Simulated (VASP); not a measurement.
A run of VASP 6.6.1 is set up as follows.

POSCAR

```
KCl
1.0
    0.0000000000      3.1448753854      3.1448753854
    3.1448753854      0.0000000000      3.1448753854
    3.1448753854      3.1448753854      0.0000000000
K Cl
1 1
Direct
    0.0000000000      0.0000000000      0.0000000000
    0.5000000000      0.5000000000      0.5000000000
```

INCAR.step1

```
ALGO = Normal ; EDIFF = 1E-5
ENCUT = 520 ; GGA = PE
ISIF = 2 ; ISMEAR = 0
LASPH = True ; LCHARG = False
LREAL = False ; LWAVE = True
NBANDS = 15 ; NELM = 100
PREC = Accurate ; SIGMA = 0.01
```

The input INCAR.step2:

```
ALGO = Normal ; EDIFF = 1E-6
ENCUT = 520 ; GGA = PE
HFSCREEN = 0.2079 ; ISIF = 2
ISMEAR = 0 ; ISTART = 1
LASPH = True ; LCHARG = False
LHFCALC = True ; LREAL = False
LWAVE = False ; NBANDS = 15
NELM = 100 ; PREC = Accurate
PRECFOCK = Normal ; SIGMA = 0.01
```

The input KPOINTS:

```
k-points
0
Gamma
  6 6 6
```

Potentials or basis: VASP PAW PBE potentials, release 64 (K_sv, Cl).

Launch:

```bash
$ cat potpaw_PBE.64/K_sv/POTCAR potpaw_PBE.64/Cl/POTCAR > POTCAR
$ cp INCAR.step1 INCAR
$ mpirun -np 1 vasp_std > vasp.out
$ cp INCAR.step2 INCAR
$ mpirun -np 1 vasp_std > vasp.out
```

Predict the band gap on the k mesh.

6.50 eV.

Predict the pressure.

0.5 GPa.

Caveat: the PAW data sets were made with another functional, which shifts forces and pressure a little.

The HSE06 single point behind this (2 atoms in its input) took 45 min on one MPI rank of Intel Xeon Platinum 8259CL (Skylake/Cascade Lake). The host was shared with other jobs, which can slow a run.
